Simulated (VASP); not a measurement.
# InGe (F-43m) in VASP: single point with r2SCAN

Aim: the single point of InGe with r2SCAN.

Everything below comes from runs of VASP 6.6.1. Logs are shortened: lines on timing, memory, paths and dates and some standing lists are left out, and cuts for length are marked.

### 1 The cell of the first run

Symmetry: F-43m, No. 216, cubic system. The conventional cell has a = 5.975 Å, b = 5.975 Å, c = 5.975 Å, α = 90.00°, β = 90.00°, γ = 90.00°. Within 3.4 Å of In (site symmetry -43m) lie 4 Ge at 2.59 Å. Within 3.4 Å of Ge (site symmetry -43m) lie 4 In at 2.59 Å.

### 2 Single point, r2SCAN

POSCAR

```
InGe
1.0
    0.0000000000      2.9874660000      2.9874660000
    2.9874660000      0.0000000000      2.9874660000
    2.9874660000      2.9874660000      0.0000000000
In Ge
1 1
Direct
    0.0000000000      0.0000000000      0.0000000000
    0.2500000000      0.2500000000      0.2500000000
```

INCAR.step1

```
SYSTEM = InGe
PREC = Accurate
ENCUT = 550
ISMEAR = -1
SIGMA = 0.1
LREAL = .False.
LASPH = .True.
NELM = 120
NBANDS = 20
GGA = PE
ALGO = Normal
EDIFF = 1E-5
LWAVE = .True.
LCHARG = .False.
GGA_COMPAT = .False.
```

INCAR.step2

```
SYSTEM = InGe
PREC = Accurate
ENCUT = 550
EDIFF = 1E-6
ISMEAR = -1
SIGMA = 0.1
LREAL = .False.
LASPH = .True.
NELM = 120
ALGO = Normal
ISIF = 2
LWAVE = .False.
LCHARG = .False.
METAGGA = R2SCAN
LMIXTAU = .True.
NBANDS = 20
ISTART = 1
GGA_COMPAT = .False.
```

KPOINTS

```
regular mesh
0
Gamma
  10 10 10
  0 0 0
```

Potentials or basis: VASP PAW PBE potentials, release 64 (In_d, Ge_d).

The run is started by

```sh
$ cat potpaw_PBE.64/In_d/POTCAR potpaw_PBE.64/Ge_d/POTCAR > POTCAR
$ cp INCAR.step1 INCAR
$ mpirun -np 1 vasp_std > vasp.out
$ cp INCAR.step2 INCAR
$ mpirun -np 1 vasp_std > vasp.out
```

OUTCAR:

```text
SYSTEM = InGe
   PREC = Accurate
   ENCUT = 550
   EDIFF = 1E-6
   ISMEAR = -1
   LREAL = .False.
   LASPH = .True.
   NELM = 120
   ISIF = 2
   METAGGA = R2SCAN
   ISTART = 1

 ion  position               nearest neighbor table
   1  0.000  0.000  0.000-   2 2.59   2 2.59   2 2.59   2 2.59
   2  0.250  0.250  0.250-   1 2.59   1 2.59   1 2.59   1 2.59

  LATTYP: Found a face centered cubic cell.
 ALAT       =     5.9749320000

  Lattice vectors:

 A1 = (   0.0000000000,   2.9874660000,   2.9874660000)
 A2 = (   2.9874660000,   0.0000000000,   2.9874660000)
 A3 = (   2.9874660000,   2.9874660000,   0.0000000000)

Analysis of symmetry for initial positions (statically):
=====================================================================
 Subroutine PRICEL returns:
 Original cell was already a primitive cell.

 Routine SETGRP: Setting up the symmetry group for a
 face centered cubic supercell.

 Subroutine GETGRP returns: Found 24 space group operations
 (whereof 24 operations were pure point group operations)
 out of a pool of 48 trial point group operations.

The static configuration has the point symmetry T_d .

Analysis of symmetry for dynamics (positions and initial velocities):
=====================================================================
 Subroutine PRICEL returns:
 Original cell was already a primitive cell.

 Routine SETGRP: Setting up the symmetry group for a
 face centered cubic supercell.

 Subroutine GETGRP returns: Found 24 space group operations
 (whereof 24 operations were pure point group operations)
 out of a pool of 48 trial point group operations.

The dynamic configuration has the point symmetry T_d .

 Subroutine INISYM returns: Found 24 space group operations
 (whereof 24 operations are pure point group operations),
 and found     1 'primitive' translations

----------------------------------------------------------------------------------------

                                     Primitive cell

  volume of cell :      53.3260

  direct lattice vectors                    reciprocal lattice vectors
     0.000000000  2.987466000  2.987466000    -0.167365921  0.167365921  0.167365921
     2.987466000  0.000000000  2.987466000     0.167365921 -0.167365921  0.167365921
     2.987466000  2.987466000  0.000000000     0.167365921  0.167365921 -0.167365921

  length of vectors
     4.224914934  4.224914934  4.224914934     0.289886279  0.289886279  0.289886279

  position of ions in fractional coordinates (direct lattice)
     0.000000000  0.000000000  0.000000000
     0.250000000  0.250000000  0.250000000

  ion indices of the primitive-cell ions
   primitive index   ion index
                 1           1
                 2           2

----------------------------------------------------------------------------------------

 KPOINTS: regular mesh

Automatic generation of k-mesh.
 Grid dimensions read from file:
 generate k-points for:   10   10   10

 Generating k-lattice:

  Cartesian coordinates                     Fractional coordinates (reciprocal lattice)
    -0.016736592  0.016736592  0.016736592     0.100000000  0.000000000  0.000000000
     0.016736592 -0.016736592  0.016736592     0.000000000  0.100000000  0.000000000
     0.016736592  0.016736592 -0.016736592     0.000000000  0.000000000  0.100000000

  Length of vectors
     0.028988628  0.028988628  0.028988628

  Shift w.r.t. Gamma in fractional coordinates (k-lattice)
     0.000000000  0.000000000  0.000000000

 Subroutine IBZKPT returns following result:
 ===========================================

 Found     47 irreducible k-points:

 Following reciprocal coordinates:
            Coordinates               Weight
  0.000000  0.000000  0.000000      1.000000
  0.100000  0.000000  0.000000      8.000000
  0.200000  0.000000  0.000000      8.000000
  0.300000  0.000000  0.000000      8.000000
  0.400000  0.000000  0.000000      8.000000
  0.500000  0.000000  0.000000      4.000000
[... 16 lines left out ...]
  0.300000  0.300000  0.000000      6.000000
  0.400000  0.300000  0.000000     24.000000
 [... further k-points ...]
   k-points           NKPTS =     47   k-points in BZ     NKDIM =     47   number of bands    NBANDS=     20
   number of dos      NEDOS =    301   number of ions     NIONS =      2
   total plane-waves  NPLWV =  32768
   dimension x,y,z NGX =    32 NGY =   32 NGZ =   32
   dimension x,y,z NGXF=    64 NGYF=   64 NGZF=   64
   ions per type =               1   1
   NGX,Y,Z   is equivalent  to a cutoff of  12.59, 12.59, 12.59 a.u.
   NGXF,Y,Z  is equivalent  to a cutoff of  25.18, 25.18, 25.18 a.u.
 SYSTEM =  InGe
   PREC   = accura    normal or accurate (medium, high low for compatibility)
   ISTART =      1    job   : 0-new  1-cont  2-samecut
   ICHARG =      0    charge: 1-file 2-atom 10-const
   ISPIN  =      1    spin polarized calculation?
   LNONCOLLINEAR =      F non collinear calculations
   LSORBIT =      F    spin-orbit coupling
   LASPH  =      T    aspherical Exc in radial PAW
   ENCUT  =  550.0 eV  40.42 Ry    6.36 a.u.   8.08  8.08  8.08*2*pi/ulx,y,z
   NELM   =    120;   NELMIN=  2; NELMDL=  0     # of ELM steps
   EDIFF  = 0.1E-05   stopping-criterion for ELM
   LREAL  =      F    real-space projection
   EDIFFG = 0.1E-04   stopping-criterion for IOM
   NSW    =      0    number of steps for IOM
   IBRION =     -1    ionic relax: 0-MD 1-quasi-New 2-CG
   NFREE  =      0    steps in history (QN), initial steepest desc. (CG)
   ISIF   =      2    stress and relaxation
   ISYM   =      2    0-nonsym 1-usesym 2-fastsym
   POTIM  = 0.5000    time-step for ionic-motion
   TEBEG  =    0.0;   TEEND  =   0.0 temperature during run
   PSTRESS=    0.0 pullay stress
   NELECT =      27.0000    total number of electrons
   NUPDOWN=      -1.0000    fix difference up-down
   EMIN   =  10.00;   EMAX   =-10.00  energy-range for DOS
   EFERMI =   0.00;   METHOD = LEGACY
   ISMEAR =    -1;   SIGMA  =   0.10  broadening in eV -4-tet -1-fermi 0-gaus
   EFERMI_NEDOS =   21; number of points for ismear=-14 and -15
   IALGO  =     38    algorithm
   IMIX   =      4    mixing-type and parameters
     AMIX     =   0.40;   BMIX     =  1.00
     AMIX_MAG =   1.60;   BMIX_MAG =  1.00
  volume/ion in A,a.u.               =      26.66       179.93
  Fermi-wavevector in a.u.,A,eV,Ry     =   1.304818  2.465748 23.164583  1.702549
  Thomas-Fermi vector in A             =   2.435728
   LORBIT       =      0    0 simple, 1 ext, 2 COOP (PROOUT), +10 PAW based schemes
   METAGGA = R2SCAN    functional components
   LHFCALC =     F    Hartree Fock is set to
   AEXX    =    0.0000 exact exchange contribution
   IVDW    =     0    specifies the selected vdW correction
   LEPSILON=     F    determine dielectric tensor
   LRPA    =     F    only Hartree local field effects (RPA)
 non-spin polarized calculation
  energy-cutoff  :      550.00
  volume of cell :       53.33
 maximum number of plane-waves:      1588
   NGX = 17   NGY = 17   NGZ = 17

 number of electron      27.0000016 magnetization

 Free energy of the ion-electron system (eV)
  ---------------------------------------------------
  ext. energy  EPLUGINS =         0.00000000
  ---------------------------------------------------
  free energy    TOTEN  =       -35.89751628 eV

  energy without entropy =      -35.86089304  energy(sigma->0) =      -35.87920466

 E-fermi :   4.4537     XC(G=0): -10.2980

 val. band max:        4.3939118026   @ k =   0.5000   0.2000   0.1000
 cond. band min:       4.6056342000   @ k =   0.4000   0.1000   0.0000
 fundamental gap:      0.2117223974
 Fermi energy:         4.4537153335

 k-point     1 :       0.0000    0.0000    0.0000
  band No.  band energies     occupation
      1     -20.1349      2.00000
      2     -20.1349      2.00000
      3     -20.1349      2.00000
      4     -20.1120      2.00000
      5     -20.1120      2.00000
      6     -10.1473      2.00000
[... 12 lines left out ...]
     19      13.0096      0.00000
     20      15.5142      0.00000

 k-point     2 :       0.1000    0.0000    0.0000
  band No.  band energies     occupation
      1     -20.1350      2.00000
      2     -20.1348      2.00000
      3     -20.1348      2.00000
      4     -20.1119      2.00000
      5     -20.1119      2.00000
      6     -10.1544      2.00000
[... 12 lines left out ...]
     19      13.6512      0.00000
     20      14.6012      0.00000

 k-point     3 :       0.2000    0.0000    0.0000
  band No.  band energies     occupation
      1     -20.1350      2.00000
      2     -20.1346      2.00000
      3     -20.1346      2.00000
      4     -20.1115      2.00000
      5     -20.1115      2.00000
      6     -10.1727      2.00000
[... 12 lines left out ...]
     19      14.0411      0.00000
     20      14.1069      0.00000

 k-point     4 :       0.3000    0.0000    0.0000
  band No.  band energies     occupation
      1     -20.1351      2.00000
      2     -20.1342      2.00000
      3     -20.1342      2.00000
      4     -20.1111      2.00000
      5     -20.1111      2.00000
      6     -10.1952      2.00000
[... 12 lines left out ...]
     19      13.7548      0.00000
     20      14.5126      0.00000

 k-point     5 :       0.4000    0.0000    0.0000
  band No.  band energies     occupation
      1     -20.1352      2.00000
      2     -20.1340      2.00000
      3     -20.1340      2.00000
      4     -20.1108      2.00000
      5     -20.1108      2.00000
      6     -10.2131      2.00000
[... 12 lines left out ...]
     19      14.7806      0.00000
     20      15.7010      0.00000
[... 353 lines left out ...]
      6     -10.2188      2.00000
[... 12 lines left out ...]
     19      13.9116      0.00000
     20      15.5880      0.00000

 k-point    22 :      -0.2000    0.2000    0.0000
  band No.  band energies     occupation
      1     -20.1351      2.00000
      2     -20.1343      2.00000
      3     -20.1340      2.00000
      4     -20.1112      2.00000
      5     -20.1108      2.00000
      6     -10.2034      2.00000
[... 12 lines left out ...]
     19      13.2727      0.00000
     20      15.8649      0.00000

 k-point    23 :       0.3000    0.3000    0.0000
  band No.  band energies     occupation
      1     -20.1367      2.00000
      2     -20.1332      2.00000
      3     -20.1332      2.00000
      4     -20.1124      2.00000
      5     -20.1094      2.00000
      6     -10.2363      2.00000
[... 12 lines left out ...]
     19      13.7124      0.00000
     20      16.5712      0.00000

 k-point    24 :       0.4000    0.3000    0.0000
  band No.  band energies     occupation
      1     -20.1368      2.00000
      2     -20.1330      2.00000
      3     -20.1329      2.00000
      4     -20.1123      2.00000
      5     -20.1089      2.00000
      6     -10.2495      2.00000
[... 12 lines left out ...]
     19      15.5125      0.00000
     20      17.2030      0.00000

 [... further k-points ...]

------------------------ aborting loop because EDIFF is reached ----------------------------------------

  FORCE on cell =-STRESS in cart. coord.  units (eV):
  Direction    XX          YY          ZZ          XY          YZ          ZX
  --------------------------------------------------------------------------------------
  -------------------------------------------------------------------------------------
  Total        1.5993466      1.5993466      1.5993466     -0.0000000      0.0000000      0.0000000
  in kB       48.0523087     48.0523087     48.0523087     -0.0000000      0.0000000      0.0000000
  external PRESSURE =      48.0523087 kB  Pullay stress =       0.0000000 kB

 VOLUME and BASIS-vectors are now :
 -----------------------------------------------------------------------------
  energy-cutoff  :      550.00
  volume of cell :       53.33
      direct lattice vectors                 reciprocal lattice vectors
     0.000000000  2.987466000  2.987466000    -0.167365921  0.167365921  0.167365921
     2.987466000  0.000000000  2.987466000     0.167365921 -0.167365921  0.167365921
     2.987466000  2.987466000  0.000000000     0.167365921  0.167365921 -0.167365921

 POSITION                                       TOTAL-FORCE (eV/Angst)
 -----------------------------------------------------------------------------------
      0.00000      0.00000      0.00000         0.000000     -0.000000      0.000000
      1.49373      1.49373      1.49373        -0.000000      0.000000     -0.000000
 -----------------------------------------------------------------------------------
    total drift:                                0.000000      0.000000      0.000000

  FREE ENERGIE OF THE ION-ELECTRON SYSTEM (eV)
  ---------------------------------------------------
  free  energy   TOTEN  =       -35.8975162829 eV

  energy  without entropy=      -35.8608930351  energy(sigma->0) =      -35.87920466
```

It took 3.4 min on 1 thread of AMD EPYC 7R43 (Zen 3), shared host; peak memory 0.19 GiB.

Results:

```yaml
Free_energy: -35.8975 eV
Pressure: 4.8 GPa
Band_gap_on_the_k_mesh: zero (an odd number of electrons rules out a gap without spin polarisation)
```

Levels at points of the mesh, in eV from the Fermi level:
```tsv
k point	band 12	band 13	band 14	band 15	band 16	band 17
(0.00, 0.00, 0.00)	1.78	1.78	1.78	2.52	4.81	4.81
(0.50, 0.00, 0.00)	-5.25	0.40	0.40	2.66	5.72	5.72
(0.50, 0.50, 0.00)	-5.42	-1.33	-1.33	2.52	3.06	11.61
```

Caveat: the cell stands under pressure; the PAW data sets were made with another functional, which shifts forces and pressure a little; spin-orbit coupling is left out, which moves the levels of the heavy elements; an odd number of electrons without spin polarisation forces a metal; a magnetic or distorted state may lie lower.

The gap in the log of VASP goes by the Fermi energy; the results here count the filled bands.